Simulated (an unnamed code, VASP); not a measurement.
## Two plane-wave programs on MoC2

```xyz
3
Lattice="4.3125 0.0000 0.0000 0.0000 4.3125 0.0000 0.0000 0.0000 6.0988" Properties=species:S:1:pos:R:3 pbc="T T T"
Mo    0.0000    0.0000    0.0000
C     2.1563    0.0000    1.5247
C     0.0000    2.1563    4.5741
```

Change from the starting cell: ordered vacancies on the cation sites of zinc blende (P-4m2, No. 115).

Alike in both runs: task relaxation of cell and atoms; functional PBE; k mesh 4 × 4 × 4; occupations gaussian, width 0.1 eV; no spin polarisation.

|  | VASP | unnamed code |
| --- | --- | --- |
| version | VASP 6.6.1 | unnamed code |
| potentials or method | VASP PAW PBE potentials, release 64 (Mo_sv, C), cutoff 600 eV | scalar-relativistic, plane waves, PAW |
| valence electrons in the cell | 22 | 22 |

VASP gave:

- gap on the k mesh at the Fermi level, each at its own relaxed structure (eV): none
- relaxed volume (Å³/atom): 9.96
- relaxed length of the cell vector where the two differ most in proportion (Å): 3.016

Task: What did the unnamed code give for the same quantities?

Result: gap on the k mesh at the Fermi level, each at its own relaxed structure (eV): none; relaxed volume (Å³/atom): 21.16; relaxed length of the cell vector where the two differ most in proportion (Å): 5.453.

A gap of «none» marks a metal or a gap that the smearing closes. One of these differences is far larger than is usual between the two programs; its cause wasn't traced.

The k mesh is coarse, so the values compare programs but aren't converged. Noted on VASP's run: the volume moved by over 15 %.

Cost of the runs:

|  | VASP | unnamed code |
| --- | --- | --- |
| wall time | not given | 41 s |
| run on | 1 core | 1 thread |
| processor | Intel Xeon 8259CL | Arm Neoverse V1 |
| launch command | `mpirun -np 1 vasp_std > vasp.out` | `dft run input.yaml --threads 1 --pin off --max-ram 2560MiB --backend cpu --events-out ev --progress --plain --runs-dir out` |

Each run was timed once on a host shared with other jobs, which can slow it. The unnamed code's time covers its whole relaxation, of 13 steps. The unnamed code was a development build.
